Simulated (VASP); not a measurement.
The system is TePtS, a slab with vacuum.

```
CELL_PARAMETERS angstrom
3.79226 0.00000 0.00000
-1.89613 3.26785 0.00000
0.00000 0.00000 30.10577
ATOMIC_POSITIONS crystal
Pt 0.00016 0.00032 0.30149
S 0.33369 0.66737 0.34134
Te 0.66615 0.33231 0.25401
```

This cell differs from its parent crystal: uniaxial x strain +0.5%.

Base run:

```yaml
Program: VASP 6.6.1
Functional: r2SCAN
Potentials_or_basis: VASP PAW PBE potentials, release 64 (Pt, S, Te)
Cutoff: 520 eV
k_mesh: 12 × 12 × 1
Occupations: gaussian, width 0.01 eV
Spin: no spin polarisation
```

Its results: band gap on the k mesh 1.09 eV (least direct gap 1.55 eV); largest force 0.021 eV/Å.

Problem. The run is repeated on the same cell with these changes: functional from r2SCAN to PBE; occupations from gaussian, width 0.01 eV to fermi-dirac, width 0.02 eV. What comes out?

Solution. Band gap on the k mesh 0.95 eV (least direct gap 1.37 eV); largest force 0.218 eV/Å.

Caveats: spin-orbit coupling is left out, which moves the levels of the heavy elements; the PAW data sets were made with another functional, which shifts forces and pressure a little (at least some runs).

A k mesh can miss the band edges.

Wall times with 3 atoms in the input: PBE single point, 14 min on one MPI rank of Intel Xeon 8259CL; r2SCAN single point, 33 min on one MPI rank of AMD EPYC 7R13 (Zen 3). Launch command: `mpirun -np 1 vasp_std > vasp.out`. The times give a sense of scale, and aren't a controlled comparison. The hosts were shared with other jobs.
